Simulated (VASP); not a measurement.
Runs of VASP 6.6.1 on Co. The structure is that of space group Fm-3m (No. 225), or close to it. The cells are those of the table. This isn't the form of Co at room conditions, which is hcp.

```tsv
cell	gap on the mesh (eV)	pressure (GPa)
a = 2.546 Å, angles 60.0°, 1 atom	none	(a)
a = 2.481 Å, angles 60.0°, 1 atom	none	-0.2
a = 2.378 Å, angles 60.0°, 1 atom	none	37.4
a = 2.448 Å, angles 60.0°, 1 atom	none	(b)
a = 2.413 Å, angles 60.0°, 1 atom	none	21.8
```

Alike in all rows: task single point; level BLYP; potentials or basis VASP PAW PBE potentials, release 64 (Co); no spin polarisation; k mesh 17 × 17 × 17; cutoff (eV) 600; smearing fermi-dirac 0.1 eV.

Problem. Estimate the missing entries.

Solution. (a) -14.0; (b) 9.5.

Caveats: the PAW data sets were made with another functional, which shifts forces and pressure a little; the run has no spin polarisation; the cell stands under pressure (at least some runs); the cell stands under tension (at least some runs).

A gap of «none» marks levels without a gap at the run's occupations.

Timing: 5 timed runs behind this (BLYP single point) needed 15 to 17 s of wall time each (median 16 s), on one MPI rank of Intel Xeon Platinum 8488C (Sapphire Rapids). Launch command: `mpirun -np 1 vasp_std > vasp.out`. The hosts were shared with other jobs.
